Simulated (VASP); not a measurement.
A run of VASP 6.6.1:

Contents of INCAR:

```
SYSTEM = PbS
PREC     = Accurate       ! precision mode
ENCUT    = 500            ! plane-wave cutoff, eV
EDIFF    = 1E-6           ! SCF threshold, eV
ISMEAR   = 0              ! smearing method
SIGMA    = 0.01           ! smearing width, eV
LREAL    = .False.        ! projectors in reciprocal space
LASPH    = .True.         ! aspherical terms in the spheres
NELM     = 120            ! most SCF steps
ALGO     = Normal         ! electronic algorithm
ISIF     = 2              ! what is computed and relaxed
LWAVE    = .False.        ! write WAVECAR
LCHARG   = .False.        ! write CHGCAR
GGA      = PE             ! functional
NBANDS   = 17             ! bands
GGA_COMPAT= .False.
```

File KPOINTS:

```
Automatic mesh
0
Gamma
  6 6 6
  0 0 0
```

Contents of POSCAR:

```
PbS
1.0
    0.0000000000      3.3009775035      3.3009775035
    3.3009775035      0.0000000000      3.3009775035
    3.3009775035      3.3009775035      0.0000000000
Pb S
1 1
Direct
    0.0000000000      0.0000000000      0.0000000000
    0.2500000000      0.2500000000      0.2500000000
```

Potentials or basis: VASP PAW PBE potentials, release 64 (Pb_d, S).

The run is started by

```bash
$ cat potpaw_PBE.64/Pb_d/POTCAR potpaw_PBE.64/S/POTCAR > POTCAR
$ mpirun -np 1 vasp_std > vasp.out
```

Hardware: 1 thread of Intel(R) Xeon(R) Platinum 8375C CPU @ 2.90GHz (Ice Lake), with other jobs on the host.

Estimate the wall time of this run.

It took 17 s on 1 thread of Intel(R) Xeon(R) Platinum 8375C CPU @ 2.90GHz (Ice Lake), on a shared host, peak memory 0.2 GiB. Counts: scf iterations 14, k points 16.
